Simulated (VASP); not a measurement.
## MoSe3: single point with PBE

The system is MoSe3.

```
Mo Se
1.0
     4.97671    0.00000    0.00000
     0.00000    4.97671    0.00000
     0.00000    0.00000    4.97671
Mo Se
1 3
Direct
  0.00000 0.00000 0.00000
  0.50000 0.00000 0.00000
  0.00000 0.50000 0.00000
  0.00000 0.00000 0.50000
```

The cell was generated, and may not be a known phase.

```yaml
Program: VASP 6.6.1
Task: single point
Functional: PBE
Potentials_or_basis: VASP PAW PBE potentials, release 64 (Mo_sv, Se)
Cutoff: 500 eV
k_mesh: 3 × 3 × 3
Occupations: gaussian, width 0.15 eV
Spin: collinear spin
Starting_moments: "[1.0, 0.0, 0.0, 0.0] μB"
Dipole_correction: no
Further_INCAR_settings: ALGO = Normal; EDIFF = 1e-06; NBANDS = 28
```

* Pressure: 0.0 GPa
* Band gap on the k mesh: zero (filled and empty bands overlap)
* Net moment: 0.02 μB per cell
* Valence electrons inside the program's atomic spheres: Mo 12.23; Se 3.81

Levels at points of the mesh, in eV from the Fermi level:
Spin up:
| k point | band 12 | band 13 | band 14 | band 15 | band 16 | band 17 | band 18 | band 19 | band 20 | band 21 |
| --- | --- | --- | --- | --- | --- | --- | --- | --- | --- | --- |
| (0.00, 0.00, 0.00) | -1.63 | -1.63 | -0.92 | -0.92 | -0.92 | -0.23 | -0.23 | -0.23 | 0.05 | 0.05 |
Spin down:
| k point | band 13 | band 14 | band 15 | band 16 | band 17 | band 18 | band 19 | band 20 |
| --- | --- | --- | --- | --- | --- | --- | --- | --- |
| (0.00, 0.00, 0.00) | -1.63 | -0.91 | -0.91 | -0.91 | -0.23 | -0.23 | -0.23 | 0.05 |

Wall time 44 s on 1 thread of Intel(R) Xeon(R) Processor (Emerald Rapids), on a shared host, peak memory 0.24 GiB.

Caveat: the k points lie up to 0.42 Å⁻¹ apart, too coarse for converged energies and pressures of a metal.
